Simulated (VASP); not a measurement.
TiB: relaxation of cell and atoms with PBE

TiB:

```
CELL_PARAMETERS angstrom
0.00000 2.31500 2.31500
2.31500 0.00000 2.31500
2.31500 2.31500 0.00000
ATOMIC_POSITIONS crystal
Ti 0.00000 0.00000 0.00000
B 0.50000 0.50000 0.50000
```

```json
{"Program": "VASP 6.6.1", "Task": "relaxation of cell and atoms", "Functional": "PBE", "Potentials or basis": "VASP PAW PBE potentials, release 64 (Ti_sv, B)", "Cutoff": "500 eV", "k mesh": "9 × 9 × 9", "Occupations": "fermi-dirac, width 0.1 eV", "Spin": "no spin polarisation", "Dipole correction": "no", "Further INCAR settings": "ALGO = Normal; EDIFF = 1e-07; IBRION = 2; EDIFFG = -0.03; NSW = 60; ISIF = 3"}
```

```
Relaxed volume                        : 11.64 Å³/atom
Relaxed cell                          : a = 3.205 Å, b = 3.205 Å, c = 3.205 Å, α = 60.00°, β = 60.00°, γ = 60.00°
Space group after relaxing (to 0.1 Å) : Fm-3m (No. 225)
Energy gained by relaxing             : 25.0 meV/atom
Ionic steps                           : 3
Pressure after relaxing               : 0.0 GPa
Band gap on the k mesh                : zero (an odd number of electrons rules out a gap without spin polarisation)
```

The path:
```csv
step,energy change (eV),largest force (eV/Å),pressure (GPa),volume (Å³)
1,0.0000,0.0000,-9.83,24.81
2,-0.0203,0.0000,9.10,22.18
3,-0.0500,0.0000,-0.05,23.27
```

Final structure:
```yaml
crystal:
  lattice:
    - [0.00000, 2.26613, 2.26613]
    - [2.26613, 0.00000, 2.26613]
    - [2.26613, 2.26613, 0.00000]
  atoms:
    - { symbol: Ti, position: [0.00000, 0.00000, 0.00000] }
    - { symbol: B, position: [0.50000, 0.50000, 0.50000] }
```

Levels at points of the mesh, in eV from the Fermi level:
```csv
k point,band 5,band 6,band 7,band 8,band 9,band 10,band 11
"(0.00, 0.00, 0.00)",-8.98,1.43,1.43,1.43,2.27,2.27,4.45
```

It took 26 s on 1 thread of Intel(R) Xeon(R) Processor (Emerald Rapids), with other jobs on the host, peak memory 0.14 GiB.

Caveat: an odd number of electrons without spin polarisation forces a metal; a magnetic or distorted state may lie lower.
